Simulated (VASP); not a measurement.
Set up this calculation in VASP 6.6.1, as the native input.

```yaml
Task: single point
Functional: PBE
Potentials_or_basis: VASP PAW PBE potentials, release 64 (Ac, Se)
Cutoff: 500 eV
k_mesh: 10 × 10 × 10
Occupations: gaussian, width 0.05 eV
Spin: no spin polarisation
Dipole_correction: no
Further_INCAR_settings: ALGO = Normal; EDIFF = 1e-06; NBANDS = 16
```

The structure of AcSe lies in POSCAR:

```
AcSe
1.0
    0.0000000000      3.1144577085      3.1144577085
    3.1144577085      0.0000000000      3.1144577085
    3.1144577085      3.1144577085      0.0000000000
Ac Se
1 1
Direct
    0.5000000000      0.5000000000      0.5000000000
    0.0000000000      0.0000000000      0.0000000000
```

One way to write it, as run:

INCAR

```
SYSTEM = AcSe
PREC = Accurate ; ENCUT = 500
EDIFF = 1E-6 ; ISMEAR = 0
SIGMA = 0.05 ; LREAL = .FALSE.
LASPH = .TRUE. ; NELM = 200
ALGO = Normal ; ISIF = 2
LWAVE = .FALSE. ; LCHARG = .FALSE.
GGA = PE ; NBANDS = 16
GGA_COMPAT = .FALSE. ; LMAXMIX = 6
```

KPOINTS

```
regular mesh
0
G
  10 10 10
  0 0 0
```

Potentials or basis: VASP PAW PBE potentials, release 64 (Ac, Se).

Launch:

```bash
$ cat potpaw_PBE.64/Ac/POTCAR potpaw_PBE.64/Se/POTCAR > POTCAR
$ mpirun -np 1 vasp_std > vasp.out
```

It gave:

```json
{
  "Pressure": "2.9 GPa",
  "Band gap on the k mesh": "zero (an odd number of electrons rules out a gap without spin polarisation)"
}
```

Caveat: spin-orbit coupling is left out, which moves the levels of the heavy elements; an odd number of electrons without spin polarisation forces a metal; a magnetic or distorted state may lie lower.

Run time: 35 s on 1 thread of Intel Xeon 8259CL, on a shared host, peak memory 0.22 GiB.
